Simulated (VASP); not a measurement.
# MgO (Fm-3m) in VASP: single point with PBE

Aim: the single point of MgO with PBE.

Program: VASP 6.6.1. These are calculated values, not measurements. Logs are shortened: lines on timing, memory, paths and dates and some standing lists are left out, and cuts for length are marked.

### 1 The cell of the first run

The structure is cubic, space group Fm-3m (No. 225). Conventional cell: a = 4.215 Å, b = 4.215 Å, c = 4.215 Å, α = 90.00°, β = 90.00°, γ = 90.00°. Mg (site symmetry m-3m) has 6 O at 2.11 Å within 2.8 Å. O (site symmetry m-3m) has 6 Mg at 2.11 Å within 2.8 Å.

### 2 Single point, PBE

Input file INCAR:

```
PREC = Accurate
ENCUT = 840
EDIFF = 1E-6
ISMEAR = 0
SIGMA = 0.02
LREAL = False
LASPH = True
NELM = 120
ALGO = Normal
ISIF = 2
LWAVE = False
LCHARG = False
GGA = PE
NBANDS = 15
GGA_COMPAT = False
```

Input file KPOINTS:

```
regular mesh
0
Gamma
  10 10 10
```

Input file POSCAR:

```
MgO
1.0
    0.0000000000      2.1076747249      2.1076747249
    2.1076747249      0.0000000000      2.1076747249
    2.1076747249      2.1076747249      0.0000000000
Mg O
1 1
Direct
    0.0000000000      0.0000000000      0.0000000000
    0.5000000000      0.5000000000      0.5000000000
```

Potentials or basis: VASP PAW PBE potentials, release 64 (Mg_sv, O).

Run with:

```
$ cat potpaw_PBE.64/Mg_sv/POTCAR potpaw_PBE.64/O/POTCAR > POTCAR
$ mpirun -np 1 vasp_std > vasp.out
```

OUTCAR:

```text
PREC = Accurate
   ENCUT = 840
   EDIFF = 1E-6
   ISMEAR = 0
   LREAL = False
   LASPH = True
   NELM = 120
   ISIF = 2
   GGA = PE

 ion  position               nearest neighbor table
   1  0.000  0.000  0.000-   2 2.11   2 2.11   2 2.11   2 2.11   2 2.11   2 2.11
   2  0.500  0.500  0.500-   1 2.11   1 2.11   1 2.11   1 2.11   1 2.11   1 2.11

  LATTYP: Found a face centered cubic cell.
 ALAT       =     4.2153494498

  Lattice vectors:

 A1 = (   0.0000000000,   2.1076747249,   2.1076747249)
 A2 = (   2.1076747249,   0.0000000000,   2.1076747249)
 A3 = (   2.1076747249,   2.1076747249,   0.0000000000)

Analysis of symmetry for initial positions (statically):
=====================================================================
 Subroutine PRICEL returns:
 Original cell was already a primitive cell.

 Routine SETGRP: Setting up the symmetry group for a
 face centered cubic supercell.

 Subroutine GETGRP returns: Found 48 space group operations
 (whereof 48 operations were pure point group operations)
 out of a pool of 48 trial point group operations.

The static configuration has the point symmetry O_h .

Analysis of symmetry for dynamics (positions and initial velocities):
=====================================================================
 Subroutine PRICEL returns:
 Original cell was already a primitive cell.

 Routine SETGRP: Setting up the symmetry group for a
 face centered cubic supercell.

 Subroutine GETGRP returns: Found 48 space group operations
 (whereof 48 operations were pure point group operations)
 out of a pool of 48 trial point group operations.

The dynamic configuration has the point symmetry O_h .

 Subroutine INISYM returns: Found 48 space group operations
 (whereof 48 operations are pure point group operations),
 and found     1 'primitive' translations

----------------------------------------------------------------------------------------

                                     Primitive cell

  volume of cell :      18.7258

  direct lattice vectors                    reciprocal lattice vectors
     0.000000000  2.107674725  2.107674725    -0.237228256  0.237228256  0.237228256
     2.107674725  0.000000000  2.107674725     0.237228256 -0.237228256  0.237228256
     2.107674725  2.107674725  0.000000000     0.237228256  0.237228256 -0.237228256

  length of vectors
     2.980702181  2.980702181  2.980702181     0.410891393  0.410891393  0.410891393

  position of ions in fractional coordinates (direct lattice)
     0.000000000  0.000000000  0.000000000
     0.500000000  0.500000000  0.500000000

  ion indices of the primitive-cell ions
   primitive index   ion index
                 1           1
[... 86 lines left out ...]
   EMIN   =  10.00;   EMAX   =-10.00  energy-range for DOS
   EFERMI =   0.00;   METHOD = LEGACY
   ISMEAR =     0;   SIGMA  =   0.02  broadening in eV -4-tet -1-fermi 0-gaus
   EFERMI_NEDOS =   21; number of points for ismear=-14 and -15
   IALGO  =     38    algorithm
   IMIX   =      4    mixing-type and parameters
     AMIX     =   0.40;   BMIX     =  1.00
     AMIX_MAG =   1.60;   BMIX_MAG =  1.00
  volume/ion in A,a.u.               =       9.36        63.18
  Fermi-wavevector in a.u.,A,eV,Ry     =   1.553464  2.935622 32.834272  2.413251
  Thomas-Fermi vector in A             =   2.657691
   LORBIT       =      0    0 simple, 1 ext, 2 COOP (PROOUT), +10 PAW based schemes
   GGA     = PE    functional components
   LHFCALC =     F    Hartree Fock is set to
   AEXX    =    0.0000 exact exchange contribution
   IVDW    =     0    specifies the selected vdW correction
   LEPSILON=     F    determine dielectric tensor
   LRPA    =     F    only Hartree local field effects (RPA)
 non-spin polarized calculation
 Gauss-broadening in eV      SIGMA  =   0.02
  energy-cutoff  :      840.00
  volume of cell :       18.73
 maximum number of plane-waves:      1056
   NGX = 15   NGY = 15   NGZ = 15

 number of electron      15.9999995 magnetization

 Free energy of the ion-electron system (eV)
  ---------------------------------------------------
  ext. energy  EPLUGINS =         0.00000000
  ---------------------------------------------------
  free energy    TOTEN  =       -11.87615123 eV

  energy without entropy =      -11.87615123  energy(sigma->0) =      -11.87615123

 E-fermi :   3.1258     XC(G=0): -11.3793

 val. band max:        2.8985638327   @ k =   0.0000   0.0000   0.0000
 cond. band min:       7.6156596373   @ k =   0.0000   0.0000   0.0000
 fundamental gap:      4.7170958047
 Fermi energy:         3.1258448756

 k-point     1 :       0.0000    0.0000    0.0000
  band No.  band energies     occupation
      1     -69.3776      2.00000
      2     -36.1026      2.00000
      3     -36.1026      2.00000
      4     -36.1026      2.00000
      5     -14.3380      2.00000
      6       2.8986      2.00000
      7       2.8986      2.00000
      8       2.8986      2.00000
      9       7.6157      0.00000
     10      18.6913      0.00000
     11      18.6913      0.00000
     12      18.6913      0.00000
     13      22.5981      0.00000
     14      24.3764      0.00000
[... 401 lines left out ...]
      2     -36.1630      2.00000
      3     -36.1268      2.00000
      4     -36.1244      2.00000
      5     -13.1025      2.00000
      6      -0.6530      2.00000
      7       1.6060      2.00000
      8       1.8231      2.00000
      9      12.4645      0.00000
     10      13.0769      0.00000
     11      16.4979      0.00000
     12      21.0647      0.00000
     13      21.2695      0.00000
     14      27.7637      0.00000
     15      29.8497      0.00000

 [... further k-points ...]

------------------------ aborting loop because EDIFF is reached ----------------------------------------

  FORCE on cell =-STRESS in cart. coord.  units (eV):
  Direction    XX          YY          ZZ          XY          YZ          ZX
  --------------------------------------------------------------------------------------
  -------------------------------------------------------------------------------------
  Total        0.5123345      0.5123345      0.5123345      0.0000000      0.0000000      0.0000000
  in kB       43.8352437     43.8352437     43.8352437      0.0000000      0.0000000      0.0000000
  external PRESSURE =      43.8352437 kB  Pullay stress =       0.0000000 kB

 VOLUME and BASIS-vectors are now :
 -----------------------------------------------------------------------------
  energy-cutoff  :      840.00
  volume of cell :       18.73
      direct lattice vectors                 reciprocal lattice vectors
     0.000000000  2.107674725  2.107674725    -0.237228256  0.237228256  0.237228256
     2.107674725  0.000000000  2.107674725     0.237228256 -0.237228256  0.237228256
     2.107674725  2.107674725  0.000000000     0.237228256  0.237228256 -0.237228256

 POSITION                                       TOTAL-FORCE (eV/Angst)
 -----------------------------------------------------------------------------------
      0.00000      0.00000      0.00000        -0.000000      0.000000      0.000000
      2.10767      2.10767      2.10767         0.000000     -0.000000     -0.000000
 -----------------------------------------------------------------------------------
    total drift:                                0.000000      0.000000      0.000000

  FREE ENERGIE OF THE ION-ELECTRON SYSTEM (eV)
  ---------------------------------------------------
  free  energy   TOTEN  =       -11.8761512298 eV

  energy  without entropy=      -11.8761512298  energy(sigma->0) =      -11.87615123
```

OSZICAR:

```text
N       E                     dE             d eps       ncg     rms          rms(c)
DAV:   1     0.155403649164E+03    0.15540E+03   -0.13421E+04  1410   0.175E+03
DAV:   2    -0.804625515043E+01   -0.16345E+03   -0.15496E+03  1711   0.436E+02
DAV:   3    -0.134040630676E+02   -0.53578E+01   -0.53328E+01  1855   0.760E+01
DAV:   4    -0.134789135368E+02   -0.74850E-01   -0.74841E-01  1628   0.879E+00
DAV:   5    -0.134801428014E+02   -0.12293E-02   -0.12293E-02  1782   0.961E-01    0.860E+00
DAV:   6    -0.118993863918E+02    0.15808E+01   -0.25792E+00  1508   0.148E+01    0.283E+00
DAV:   7    -0.118870618407E+02    0.12325E-01   -0.13669E-01  1676   0.344E+00    0.172E+00
DAV:   8    -0.118771561540E+02    0.99057E-02   -0.38446E-02  1725   0.224E+00    0.342E-01
DAV:   9    -0.118759634406E+02    0.11927E-02   -0.36828E-03  1592   0.562E-01    0.998E-02
DAV:  10    -0.118761609737E+02   -0.19753E-03   -0.28588E-04  1690   0.183E-01    0.488E-02
DAV:  11    -0.118761510887E+02    0.98850E-05   -0.25938E-05  1788   0.504E-02    0.613E-03
DAV:  12    -0.118761512298E+02   -0.14111E-06   -0.57841E-07  1265   0.106E-02
   1 F= -.11876151E+02 E0= -.11876151E+02  d E =-.277975E-60
```

Run time: 22 s. Hardware: 1 thread of AMD EPYC 7R43 (Zen 3), shared host; peak memory 0.13 GiB.

What came out:

```
Free energy            : -11.8762 eV
Pressure               : 4.4 GPa
Band gap on the k mesh : 4.72 eV
```

Levels at points of the mesh, in eV from the valence-band top:
```csv
k point,band 6,band 7,band 8,band 9,band 10,band 11
"(0.00, 0.00, 0.00)",0.00,0.00,0.00,4.72,15.79,15.79
"(0.50, 0.00, 0.00)",-4.60,-0.65,-0.65,7.89,12.59,16.31
"(0.50, 0.50, 0.00)",-4.04,-1.34,-1.34,9.12,9.98,13.08
```

Caveat: the cell stands under pressure.
